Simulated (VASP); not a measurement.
Crystal: HfO2.

```
CELL_PARAMETERS angstrom
3.60432 0.00000 0.00000
0.00000 3.60432 0.00000
0.00000 0.00000 5.26363
ATOMIC_POSITIONS crystal
Hf 0.50000 0.50000 0.50000
Hf 0.00000 0.00000 0.00000
O 0.00000 0.50000 0.69328
O 0.50000 0.00000 0.80672
O 0.50000 0.00000 0.30672
O 0.00000 0.50000 0.19328
```

* Program: VASP 6.6.1
* Task: relaxation of cell and atoms
* Functional: r2SCAN
* Potentials or basis: VASP PAW PBE potentials, release 64 (Hf_pv, O)
* Cutoff: 600 eV
* k mesh: 6 × 6 × 4
* Occupations: fermi-dirac, width 0.02 eV
* Spin: no spin polarisation

At the start: pressure -9.4 GPa; volume 11.40 Å³/atom.

Question: How do energy, volume and symmetry change on relaxing?

Answer: Over 13 steps the energy falls by 13.6 meV/atom and the volume is 10.91 Å³/atom (-4.2 %); space group P4_2/nmc (No. 137, to 0.1 Å) before and after.

Step by step:
| step | energy change (eV) | largest force (eV/Å) | pressure (GPa) | volume (Å³) |
| --- | --- | --- | --- | --- |
| 1 | 0.0000 | 0.1506 | -9.41 | 68.38 |
| 2 | 0.1487 | 0.5427 | 18.93 | 61.97 |
| 3 | -0.0766 | 0.0800 | -0.31 | 65.93 |
| 4 | -0.0766 | 0.0858 | -0.05 | 65.88 |
| 5 | -0.0783 | 0.0808 | -0.05 | 65.80 |
| 6 | -0.0795 | 0.0709 | 0.01 | 65.66 |
| 7 | -0.0805 | 0.0488 | -0.02 | 65.61 |
| 8 | -0.0816 | 0.0013 | -0.06 | 65.50 |
| 9 | -0.0816 | 0.0036 | -0.08 | 65.49 |
| 10 | -0.0816 | 0.0030 | 0.10 | 65.46 |
| 11 | -0.0816 | 0.0005 | 0.06 | 65.47 |
| 12 | -0.0816 | 0.0004 | 0.04 | 65.47 |
| 13 | -0.0816 | 0.0007 | 0.00 | 65.49 |

Final structure:
```yaml
crystal:
  lattice:
    - [3.55949, 0.00000, 0.00000]
    - [0.00000, 3.55949, 0.00000]
    - [0.00000, 0.00000, 5.16857]
  atoms:
    - { symbol: Hf, position: [0.50000, 0.50000, 0.50000] }
    - { symbol: Hf, position: [0.00000, 0.00000, 0.00000] }
    - { symbol: O, position: [0.00000, 0.50000, 0.69732] }
    - { symbol: O, position: [0.50000, 0.00000, 0.80268] }
    - { symbol: O, position: [0.50000, 0.00000, 0.30268] }
    - { symbol: O, position: [0.00000, 0.50000, 0.19732] }
```

Caveat: the PAW data sets were made with another functional, which shifts forces and pressure a little.

Run time: the r2SCAN cell relaxation behind this (6 atoms in its input) took 42 min of wall time on one MPI rank of AMD EPYC 7R43 (Zen 3). Launch command: `mpirun -np 1 vasp_std > vasp.out`. The host was shared with other jobs, which can slow a run.
